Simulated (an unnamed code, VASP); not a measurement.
# SiC: VASP beside the unnamed code

```
Si C
1.0
    -3.07600    0.00000    0.00000
    -1.53800   -2.66389    0.00000
    -4.22965   -2.44199   10.09600
Si C
4 4
Cartesian
  -1.5380 -0.8880 6.6003
  -1.5380 -0.8880 1.5523
  -3.0760 -1.7759 9.1243
  -3.0760 -1.7759 4.0763
  -1.5380 -0.8880 8.5437
  -1.5380 -0.8880 3.4957
  -3.0760 -1.7759 0.9717
  -3.0760 -1.7759 6.0197
```

Alike in both runs: task single point; functional PBE; k mesh 10 × 10 × 3; occupations gaussian, width 0.05 eV; no spin polarisation.

```csv
,VASP,unnamed code
version,VASP 6.6.1,unnamed code
potentials or method,"VASP PAW PBE potentials, release 64 (Si, C)","scalar-relativistic, plane waves, PAW"
plane-wave cutoff (eV),520,420
valence electrons in the cell,32,32
```

VASP gave:

```
gap on the k mesh at the Fermi level (eV)                     : 2.18
least direct gap on the mesh (eV)                             : 3.86
pressure (GPa)                                                : 3.4
traceless stress, the component that is largest in VASP (GPa) : -5.74
rms of the force components (eV/Å)                            : 0.557
```

Task: Estimate the unnamed code's values.

Result: gap on the k mesh at the Fermi level (eV): 2.19; least direct gap on the mesh (eV): 3.86; pressure (GPa): 3.4; traceless stress, the component that is largest in VASP (GPa): -5.73; rms of the force components (eV/Å): 0.557.

Atom by atom the forces differ by 0.001 eV/Å (rms over components). The functional is the same, so the differences come from potentials, cutoffs and numerics.

Run times:

|  | VASP | unnamed code |
| --- | --- | --- |
| wall time | not given | 7.3 s |
| run on | 1 core | 2 threads |
| processor | AMD EPYC 9755 | Arm Neoverse V1 |
| launch command | `mpirun -np 1 vasp_std > vasp.out` | `dft run input.yaml --threads 2 --pin off --max-ram 5120MiB --backend cpu --events-out ev --progress --plain --runs-dir out` |

Each time is that of a single run on a shared host, so it is rough. A time includes anything else that the run computed. The unnamed code was a development build. These times show the scale of the cost.
